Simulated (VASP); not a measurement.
Nd2Y2Cl:

```
Nd Y Cl
1.0
     4.90331    0.00000    0.00000
    -2.45165    4.24639    0.00000
     0.00000    0.00000    7.01113
Nd Y Cl
2 2 1
Direct
  0.33333 0.66667 0.50000
  0.00000 0.00000 0.00000
  0.00000 0.00000 0.50000
  0.33333 0.66667 0.00000
  0.66667 0.33333 0.50000
```

The cell was generated, and may not be a known phase.

- Program: VASP 6.6.1
- Task: relaxation of cell and atoms
- Functional: PBE
- Potentials or basis: VASP PAW PBE potentials, release 64 (Nd_3, Y_sv, Cl), 4f in core
- Cutoff: 500 eV
- k mesh: 4 × 4 × 3
- Occupations: gaussian, width 0.2 eV
- Spin: no spin polarisation

At the start: pressure 7.7 GPa; volume 29.20 Å³/atom.

Task: Where does the relaxation end?

Result: Over 7 steps the energy falls by 376.7 meV/atom and the volume is 37.64 Å³/atom (+28.9 %); space group P-6m2 (No. 187, to 0.1 Å) before and after.

The path:
```
step  energy change (eV)  largest force (eV/Å)  pressure (GPa)  volume (Å³)
   1              0.0000                0.0000            7.70       145.98
   2             -1.7245                0.0000            0.90       176.13
   3             -1.8478                0.0000            0.08       184.36
   4             -1.8023                0.0000           -1.19       200.91
   5             -1.8754                0.0000           -0.44       190.30
   6             -1.8753                0.0000           -0.52       191.20
   7             -1.8833                0.0000           -0.12       188.19
```

Final structure:
```
Nd Y Cl
1.0
     5.79936    0.00000    0.00000
    -2.89968    5.02239    0.00000
     0.00000    0.00000    6.46119
Nd Y Cl
2 2 1
Direct
  0.33333 0.66667 0.50000
  0.00000 0.00000 0.00000
  0.00000 0.00000 0.50000
  0.33333 0.66667 0.00000
  0.66667 0.33333 0.50000
```

Caveat: the k points lie up to 0.32 Å⁻¹ apart in the final cell, too coarse for converged energies and pressures of a metal; the volume moved by over 15 % at a fixed basis, so the end points are rough; the run has no spin polarisation.

Cost: the PBE cell relaxation behind this (5 atoms in its input) took 6.1 min on one MPI rank of Intel Xeon 6975P-C (Granite Rapids). Command: `mpirun -np 1 vasp_std > vasp.out`. The host was shared with other jobs.
